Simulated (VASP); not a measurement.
Write the native input for VASP 6.6.1 that does the following.

```
Task                   : relaxation of cell and atoms
Functional             : PBE
Potentials or basis    : VASP PAW PBE potentials, release 64 (Si, As)
Cutoff                 : 500 eV
k mesh                 : 4 × 4 × 4
Occupations            : gaussian, width 0.2 eV
Spin                   : no spin polarisation
Dipole correction      : no
Further INCAR settings : ALGO = Normal; EDIFF = 1e-07; IBRION = 2; EDIFFG = -0.08; NSW = 36; ISIF = 3
```

The structure of Si3As2 lies in POSCAR:

```
Si3As2
1.0
    4.8004811600      0.0000000000      0.0000000000
    0.0000000000      4.8004811600      0.0000000000
    0.0000000000      0.0000000000      4.8004811600
Si As
3 2
Direct
    0.5000000000      0.0000000000      0.0000000000
    0.0000000000      0.5000000000      0.0000000000
    0.0000000000      0.0000000000      0.5000000000
    0.5000000000      0.5000000000      0.5000000000
    0.0000000000      0.0000000000      0.0000000000
```

The cell was generated, and may not be a known phase.

One way to write it, as run:

INCAR

```
ALGO = Normal ; EDIFF = 1E-7
EDIFFG = -0.08 ; ENCUT = 500
GGA = PE ; GGA_COMPAT = False
IBRION = 2 ; ISIF = 3
ISMEAR = 0 ; LASPH = True
LCHARG = False ; LREAL = False
LWAVE = False ; NELM = 120
NELMIN = 4 ; NSW = 36
PREC = Accurate ; SIGMA = 0.2
```

KPOINTS

```
k-points
0
Gamma
  4 4 4
```

Potentials or basis: VASP PAW PBE potentials, release 64 (Si, As).

The run is started by

```console
$ cat potpaw_PBE.64/Si/POTCAR potpaw_PBE.64/As/POTCAR > POTCAR
$ mpirun -np 1 vasp_std > vasp.out
```

Results of the run:

```json
{"Relaxed volume": "21.32 Å³/atom", "Relaxed cell": "a = 4.742 Å, b = 4.742 Å, c = 4.742 Å, α = 90.00°, β = 90.00°, γ = 90.00°", "Space group after relaxing (to 0.1 Å)": "Pm-3m (No. 221)", "Energy gained by relaxing": "4.1 meV/atom", "Ionic steps": "2", "Pressure after relaxing": "0.3 GPa", "Band gap on the k mesh": "zero (bands 11 and 12 overlap by 2.48 eV)"}
```

It took 33 s on 1 thread of Intel(R) Xeon(R) Processor (Emerald Rapids), with other jobs on the host, peak memory 0.21 GiB.
